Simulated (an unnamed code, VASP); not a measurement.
Two plane-wave programs on BiPt3

```
Bi Pt
1.0
     4.25324    0.02633   -0.03359
     0.02633    4.19078   -0.01819
    -0.03359   -0.01819    4.15844
Bi Pt
1 3
Direct
  0.93000 0.99324 0.96017
  0.99973 0.48437 0.50185
  0.53104 0.00870 0.50465
  0.52125 0.52256 0.02322
```

Alike in both runs: task single point; functional PBE; dispersion D4; k mesh 4 × 4 × 4; no spin polarisation.

|  | VASP | unnamed code |
| --- | --- | --- |
| version | VASP 6.6.1 | unnamed code |
| potentials or method | VASP PAW PBE potentials, release 64 (Bi_d, Pt), cutoff 520 eV | plane waves, PAW |
| occupations | methfessel-paxton of order 1, width 0.05 eV | cold, width 0.05 eV |
| valence electrons in the cell | 45 | 69 |

The unnamed code gave:

| Item | Value |
| --- | --- |
| pressure (GPa) | -0.1 |
| traceless stress, the component that is largest in VASP (GPa) | 4.06 |
| rms of the force components (eV/Å) | 1.302 |

Which values does VASP return?

Pressure (GPa): -0.2; traceless stress, the component that is largest in VASP (GPa): 4.10; rms of the force components (eV/Å): 1.318.

Atom by atom the forces differ by 0.017 eV/Å (rms over components). VASP's potentials hold 45 valence electrons a cell and the unnamed code's 69, so a difference there can come from the potentials and not from the codes. The unnamed code's warnings: stress scf threshold loose.

The k mesh is coarse, so the values compare programs but aren't converged. Neither program's run includes spin-orbit coupling.
